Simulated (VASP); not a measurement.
# GeH4 in VASP: single point with LDA

Aim: the single point of GeH4 with LDA.

Everything below comes from runs of VASP 6.6.1. Logs are shortened: lines on timing, memory, paths and dates and some standing lists are left out, and cuts for length are marked.

## 1. The cell of the first run

The cell holds a molecule in a box, 5 atoms: a = 12.000 Å, b = 12.500 Å, c = 13.000 Å, α = 90.00°, β = 90.00°, γ = 90.00°.

## 2. Single point, LDA

INCAR

```
PREC = Accurate
ENCUT = 410
EDIFF = 1E-6
ISMEAR = 0
SIGMA = 0.05
LREAL = False
LASPH = True
NELM = 120
ALGO = Normal
ISIF = 2
LWAVE = False
LCHARG = True
GGA = CA
LELF = True
LVHAR = True
NBANDS = 17
GGA_COMPAT = False
NELMDL = -8
```

KPOINTS

```
Automatic mesh
0
Gamma
  1 1 1
```

POSCAR

```
GeH4
1.0
   12.0000000000      0.0000000000      0.0000000000
    0.0000000000     12.5000000000      0.0000000000
    0.0000000000      0.0000000000     13.0000000000
Ge H
1 4
Direct
    0.5000000000      0.5000000000      0.5000000000
    0.5733722145      0.5704368304      0.5677281388
    0.5733722145      0.4295631696      0.4322718612
    0.4266277855      0.5704368304      0.4322718612
    0.4266277855      0.4295631696      0.5677281388
```

Potentials or basis: VASP PAW LDA potentials, release 64 (Ge_d, H).

Command:

```console
$ cat potpaw_LDA.64/Ge_d/POTCAR potpaw_LDA.64/H/POTCAR > POTCAR
$ mpirun -np 1 vasp_gam > vasp.out
```

OUTCAR:

```text
PREC = Accurate
   ENCUT = 410
   EDIFF = 1E-6
   ISMEAR = 0
   LREAL = False
   LASPH = True
   NELM = 120
   ISIF = 2
   GGA = CA
   NELMDL = -8

 ion  position               nearest neighbor table
   1  0.500  0.500  0.500-   2 1.53   3 1.53   4 1.53   5 1.53
   2  0.573  0.570  0.568-   1 1.53
   3  0.573  0.430  0.432-   1 1.53
   4  0.427  0.570  0.432-   1 1.53
   5  0.427  0.430  0.568-   1 1.53

  LATTYP: Found a simple orthorhombic cell.
 ALAT       =    12.0000000000
 B/A-ratio  =     1.0416666667
 C/A-ratio  =     1.0833333333

  Lattice vectors:

 A1 = (  12.0000000000,   0.0000000000,   0.0000000000)
 A2 = (   0.0000000000,  12.5000000000,   0.0000000000)
 A3 = (   0.0000000000,   0.0000000000,  13.0000000000)

Analysis of symmetry for initial positions (statically):
=====================================================================
 Subroutine PRICEL returns:
 Original cell was already a primitive cell.

 Routine SETGRP: Setting up the symmetry group for a
 simple orthorhombic supercell.

 Subroutine GETGRP returns: Found  4 space group operations
 (whereof  4 operations were pure point group operations)
 out of a pool of  8 trial point group operations.

The static configuration has the point symmetry D_2 .

Analysis of symmetry for dynamics (positions and initial velocities):
=====================================================================
 Subroutine PRICEL returns:
 Original cell was already a primitive cell.

 Routine SETGRP: Setting up the symmetry group for a
 simple orthorhombic supercell.

 Subroutine GETGRP returns: Found  4 space group operations
 (whereof  4 operations were pure point group operations)
 out of a pool of  8 trial point group operations.

The dynamic configuration has the point symmetry D_2 .

 Subroutine INISYM returns: Found  4 space group operations
 (whereof  4 operations are pure point group operations),
 and found     1 'primitive' translations

----------------------------------------------------------------------------------------

                                     Primitive cell

  volume of cell :    1950.0000

  direct lattice vectors                    reciprocal lattice vectors
    12.000000000  0.000000000  0.000000000     0.083333333  0.000000000  0.000000000
     0.000000000 12.500000000  0.000000000     0.000000000  0.080000000  0.000000000
     0.000000000  0.000000000 13.000000000     0.000000000  0.000000000  0.076923077

  length of vectors
    12.000000000 12.500000000 13.000000000     0.083333333  0.080000000  0.076923077

  position of ions in fractional coordinates (direct lattice)
     0.500000000  0.500000000  0.500000000
     0.573372214  0.570436830  0.567728139
     0.573372214  0.429563170  0.432271861
     0.426627786  0.570436830  0.432271861
     0.426627786  0.429563170  0.567728139

  ion indices of the primitive-cell ions
   primitive index   ion index
                 1           1
                 2           2
                 3           3
                 4           4
                 5           5

----------------------------------------------------------------------------------------

 KPOINTS: Automatic mesh

Automatic generation of k-mesh.
 Grid dimensions read from file:
 generate k-points for:    1    1    1

 Generating k-lattice:

  Cartesian coordinates                     Fractional coordinates (reciprocal lattice)
     0.083333333  0.000000000  0.000000000     1.000000000  0.000000000  0.000000000
     0.000000000  0.080000000  0.000000000     0.000000000  1.000000000  0.000000000
     0.000000000  0.000000000  0.076923077     0.000000000  0.000000000  1.000000000

  Length of vectors
     0.083333333  0.080000000  0.076923077

  Shift w.r.t. Gamma in fractional coordinates (k-lattice)
     0.000000000  0.000000000  0.000000000

 Subroutine IBZKPT returns following result:
 ===========================================

 Found      1 irreducible k-points:

 Following reciprocal coordinates:
            Coordinates               Weight
  0.000000  0.000000  0.000000      1.000000
   k-points           NKPTS =      1   k-points in BZ     NKDIM =      1   number of bands    NBANDS=     17
   number of dos      NEDOS =    301   number of ions     NIONS =      5
   total plane-waves  NPLWV = 604800
   dimension x,y,z NGX =    80 NGY =   84 NGZ =   90
   dimension x,y,z NGXF=   160 NGYF=  168 NGZF=  180
   ions per type =               1   4
   NGX,Y,Z   is equivalent  to a cutoff of  11.08, 11.17, 11.51 a.u.
   NGXF,Y,Z  is equivalent  to a cutoff of  22.17, 22.34, 23.02 a.u.
 SYSTEM =  unknown system
   PREC   = accura    normal or accurate (medium, high low for compatibility)
   ISTART =      0    job   : 0-new  1-cont  2-samecut
   ICHARG =      2    charge: 1-file 2-atom 10-const
   ISPIN  =      1    spin polarized calculation?
   LNONCOLLINEAR =      F non collinear calculations
   LSORBIT =      F    spin-orbit coupling
   LASPH  =      T    aspherical Exc in radial PAW
   ENCUT  =  410.0 eV  30.13 Ry    5.49 a.u.  19.81 20.64 21.46*2*pi/ulx,y,z
   NELM   =    120;   NELMIN=  2; NELMDL= -8     # of ELM steps
   EDIFF  = 0.1E-05   stopping-criterion for ELM
   LREAL  =      F    real-space projection
   EDIFFG = 0.1E-04   stopping-criterion for IOM
   NSW    =      0    number of steps for IOM
   IBRION =     -1    ionic relax: 0-MD 1-quasi-New 2-CG
   NFREE  =      0    steps in history (QN), initial steepest desc. (CG)
   ISIF   =      2    stress and relaxation
   ISYM   =      2    0-nonsym 1-usesym 2-fastsym
   POTIM  = 0.5000    time-step for ionic-motion
   TEBEG  =    0.0;   TEEND  =   0.0 temperature during run
   PSTRESS=    0.0 pullay stress
   NELECT =      18.0000    total number of electrons
   NUPDOWN=      -1.0000    fix difference up-down
   EMIN   =  10.00;   EMAX   =-10.00  energy-range for DOS
   EFERMI =   0.00;   METHOD = LEGACY
   ISMEAR =     0;   SIGMA  =   0.05  broadening in eV -4-tet -1-fermi 0-gaus
   EFERMI_NEDOS =   21; number of points for ismear=-14 and -15
   IALGO  =     38    algorithm
   IMIX   =      4    mixing-type and parameters
     AMIX     =   0.40;   BMIX     =  1.00
     AMIX_MAG =   1.60;   BMIX_MAG =  1.00
  volume/ion in A,a.u.               =     390.00      2631.85
  Fermi-wavevector in a.u.,A,eV,Ry     =   0.343416  0.648963  1.604599  0.117935
  Thomas-Fermi vector in A             =   1.249581
   LORBIT       =      0    0 simple, 1 ext, 2 COOP (PROOUT), +10 PAW based schemes
   GGA     = CA    functional components
   LHFCALC =     F    Hartree Fock is set to
   AEXX    =    0.0000 exact exchange contribution
   IVDW    =     0    specifies the selected vdW correction
   LEPSILON=     F    determine dielectric tensor
   LRPA    =     F    only Hartree local field effects (RPA)
 non-spin polarized calculation
 Gauss-broadening in eV      SIGMA  =   0.05
  energy-cutoff  :      410.00
  volume of cell :     1950.00
 maximum number of plane-waves:     18397
 NGX is ok and might be reduce to    80

 number of electron      18.0000021 magnetization

 Free energy of the ion-electron system (eV)
  ---------------------------------------------------
  ext. energy  EPLUGINS =         0.00000000
  ---------------------------------------------------
  free energy    TOTEN  =       -18.09018717 eV

  energy without entropy =      -18.09018717  energy(sigma->0) =      -18.09018717

 E-fermi :  -7.9080     XC(G=0):  -0.5294

 val. band max:       -8.2389296142   @ k =   0.0000   0.0000   0.0000
 cond. band min:      -0.7314043404   @ k =   0.0000   0.0000   0.0000
 fundamental gap:      7.5075252738
 Fermi energy:        -7.9080385493

 k-point     1 :       0.0000    0.0000    0.0000
  band No.  band energies     occupation
      1     -28.6901      2.00000
      2     -28.6901      2.00000
      3     -28.6901      2.00000
      4     -28.6090      2.00000
      5     -28.6090      2.00000
      6     -14.2056      2.00000
[... 9 lines left out ...]
     16       0.7542      0.00000
     17       0.7645      0.00000

------------------------ aborting loop because EDIFF is reached ----------------------------------------

  FORCE on cell =-STRESS in cart. coord.  units (eV):
  Direction    XX          YY          ZZ          XY          YZ          ZX
  --------------------------------------------------------------------------------------
  -------------------------------------------------------------------------------------
  Total       -0.1763689     -0.1733183     -0.1740006      0.0000000      0.0000000      0.0000000
  in kB       -0.1449099     -0.1424034     -0.1429640      0.0000000      0.0000000      0.0000000
  external PRESSURE =      -0.1434258 kB  Pullay stress =       0.0000000 kB

 VOLUME and BASIS-vectors are now :
 -----------------------------------------------------------------------------
  energy-cutoff  :      410.00
  volume of cell :     1950.00
      direct lattice vectors                 reciprocal lattice vectors
    12.000000000  0.000000000  0.000000000     0.083333333  0.000000000  0.000000000
     0.000000000 12.500000000  0.000000000     0.000000000  0.080000000  0.000000000
     0.000000000  0.000000000 13.000000000     0.000000000  0.000000000  0.076923077

 POSITION                                       TOTAL-FORCE (eV/Angst)
 -----------------------------------------------------------------------------------
      6.00000      6.25000      6.50000         0.000000      0.000000      0.000000
      6.88047      7.13046      7.38047         0.016714      0.016690      0.016474
      6.88047      5.36954      5.61953         0.016714     -0.016690     -0.016474
      5.11953      7.13046      5.61953        -0.016714      0.016690     -0.016474
      5.11953      5.36954      7.38047        -0.016714     -0.016690      0.016474
 -----------------------------------------------------------------------------------
    total drift:                                0.000000      0.000000     -0.000000

  FREE ENERGIE OF THE ION-ELECTRON SYSTEM (eV)
  ---------------------------------------------------
  free  energy   TOTEN  =       -18.0901871691 eV

  energy  without entropy=      -18.0901871691  energy(sigma->0) =      -18.09018717
```

It took 70 s on 1 thread of Intel Xeon 8481C, shared host; peak memory 0.66 GiB.

What came out:

```
Free energy                     : -18.0902 eV
Largest force                   : 0.029 eV/Å
Gap between the frontier levels : 7.51 eV
```

Forces in eV/Å, atoms in the order of the input:
```
Ge   0.000  0.000  0.000
H    0.017  0.017  0.016
H    0.017 -0.017 -0.016
H   -0.017  0.017 -0.016
H   -0.017 -0.017  0.016
```

Levels at points of the mesh, in eV from the valence-band top:
```
           k point  band 7  band 8  band 9  band 10  band 11  band 12
(0.00, 0.00, 0.00)    0.00    0.00    0.00     7.51     8.47     8.47
```
